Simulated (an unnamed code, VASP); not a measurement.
# Two plane-wave programs on InAs

Contents of INCAR:

```
SYSTEM = InAs
PREC     = Accurate       ! precision mode
ENCUT    = 520            ! plane-wave cutoff, eV
EDIFF    = 1E-7           ! SCF threshold, eV
ISMEAR   = -1             ! smearing method
SIGMA    = 0.02           ! smearing width, eV
LREAL    = .FALSE.        ! projectors in reciprocal space
LASPH    = .TRUE.         ! aspherical terms in the spheres
NELM     = 80             ! most SCF steps
ALGO     = Normal         ! electronic algorithm
ISIF     = 2              ! what is computed and relaxed
LWAVE    = .FALSE.        ! write WAVECAR
LCHARG   = .FALSE.        ! write CHGCAR
GGA      = PE             ! functional
NBANDS   = 16             ! bands
```

The input KPOINTS:

```
Automatic mesh
0
G
  8 8 8
  0 0 0
```

POSCAR

```
InAs
1.0
    0.1313846182      3.0637914724      3.0637914724
    3.0637914724      0.1313846182      3.0637914724
    3.0637914724      3.0637914724      0.1313846182
In As
1 1
Direct
    0.0036973268      0.0036973268      0.0036973268
    0.2463026732      0.2463026732      0.2463026732
```

Input for the unnamed code:

```yaml
crystal:
  lattice:
    - [0.1313846182, 3.0637914724, 3.0637914724]
    - [3.0637914724, 0.1313846182, 3.0637914724]
    - [3.0637914724, 3.0637914724, 0.1313846182]
  atoms:
    - { symbol: In, position: [0.0036973268, 0.0036973268, 0.0036973268] }
    - { symbol: As, position: [0.2463026732, 0.2463026732, 0.2463026732] }
kpoints:
  mp_grid: { grid: [8, 8, 8] }
  band_path:
    path:
      - [0.0, 0.0, 0.0]
      - [-0.5, -0.5, 0.0]
      - [-0.375, -0.375, 0.25]
      - [-0.375, 0.0, 0.375]
      - [0.0, 0.0, 0.5]
      - [-0.5, -0.25, 0.25]
    npoints: 1
hamiltonian:
  xc: pbe
scf:
  occupations: { method: fermi_dirac, width: 0.02 }
  n_extra_bands: 4
output:
  forces: true
  stress: true
  eigenvalues: true
```

Change from the starting cell: epitaxial_111 strain -4.0%.

Alike in both runs: task single point; functional PBE; k mesh 8 × 8 × 8; occupations fermi-dirac, width 0.02 eV; no spin polarisation.

```csv
,VASP,unnamed code
version,VASP 6.6.1,unnamed code
potentials or method,"VASP PAW PBE potentials, release 64 (In_d, As)","plane waves, PAW"
plane-wave cutoff (eV),520,420
valence electrons in the cell,18,28
```

The unnamed code gave:

| Property | Result |
| --- | --- |
| pressure (GPa) | 5.7 |
| traceless stress, the component that is largest in VASP (GPa) | -1.68 |
| rms of the force components (eV/Å) | 0.023 |

Which values does VASP return?

Pressure (GPa): 5.8; traceless stress, the component that is largest in VASP (GPa): -1.69; rms of the force components (eV/Å): 0.023.

Atom by atom the forces differ by 0.001 eV/Å (rms over components). VASP's potentials hold 18 valence electrons a cell and the unnamed code's 28, so a difference there can come from the potentials and not from the codes.
